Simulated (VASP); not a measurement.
Input of a VASP 6.6.1 run:

Contents of INCAR:

```
SYSTEM = ZnSe
  ALGO = Normal
  EDIFF = 1E-7
  EDIFFG = -0.03
  ENCUT = 520
  GGA = PE
  IBRION = 2
  ISIF = 2
  ISMEAR = 0
  LASPH = .TRUE.
  LCHARG = .FALSE.
  LREAL = Auto
  LUSENCCL = .FALSE.
  LWAVE = .FALSE.
  NELM = 100
  NSW = 45
  PREC = Accurate
  SIGMA = 0.02
```

The input KPOINTS:

```
Automatic mesh
0
Gamma
  2 2 2
  0.5 0.5 0.5
```

The input POSCAR:

```
ZnSe
1.0
   -5.7317611755      5.7317611755     -5.7317611755
   -5.7317611755     -5.7317611755      5.7317611755
    5.7317611755      5.7317611755      5.7317611755
Zn Se
16 16
Direct
    0.7472517949      0.7388122341      0.4959362270
    0.5001337312     -0.0057012246      0.4990289182
    0.4973652370      0.7493304260      0.7457148513
    0.2482928993      0.2519770529      0.4997165045
    0.2502332435     -0.0066331962      0.7407792461
    0.2546269649      0.7521831444      0.0016841607
   -0.0065581958      0.4985343503      0.4946529779
   -0.0029842212      0.2465222492      0.7620839074
    0.0006133710     -0.0001923634      0.0080790601
   -0.0044880297      0.7445769252      0.2436707682
    0.7604368569      0.5049349758      0.7566070613
    0.7503097357      0.2501798300      0.0039605082
    0.7543245489     -0.0012256145      0.2579318258
    0.5019003173      0.5058136665      0.0003356768
    0.4959335525      0.2469310318      0.2437741536
    0.2509770518      0.4993851482      0.2415369340
    0.0049209698      0.0051067801      0.7578114481
    0.7495279637      0.2480084869      0.7511046079
    0.7474020991     -0.0042277481     -0.0085602741
    0.4954513035      0.4994771903      0.7511696844
    0.5014231538      0.2475621564     -0.0012407773
    0.4801008465     -0.0083555535      0.2318289764
    0.2431171481      0.7551363020      0.7464120427
    0.2456668397      0.5024216595     -0.0055083668
    0.2493592680      0.2441424481      0.2464661999
    0.2458891615     -0.0042523936      0.4959316767
   -0.0070988082      0.7444819666     -0.0055547535
    0.0031497863      0.4974098488      0.2526497213
   -0.0010968471      0.2514684785      0.4953200968
    0.7528375703      0.7516855203      0.2569537832
    0.7466393198      0.4984317353      0.4921732305
    0.4944209611      0.7463799382      0.4897810559
```

Potentials or basis: VASP PAW PBE potentials, release 64 (Zn, Se).

Command:

```sh
$ cat potpaw_PBE.64/Zn/POTCAR potpaw_PBE.64/Se/POTCAR > POTCAR
$ mpirun -np 1 vasp_std > vasp.out
```

(1) Predict the energy gained by relaxing.

(2) Predict the band gap on the k mesh.

Answers

(1) 19.2 meV/atom.

(2) 2.98 eV.

Caveat: a shifted mesh leaves out Γ, where band edges can lie.

The PBE relaxation behind this (32 atoms in its input) took 13 min of wall time on one NVIDIA H100 GPU, with one MPI rank of AMD EPYC 7R13 (Zen 3). The host and GPU were shared, so the time is rough.
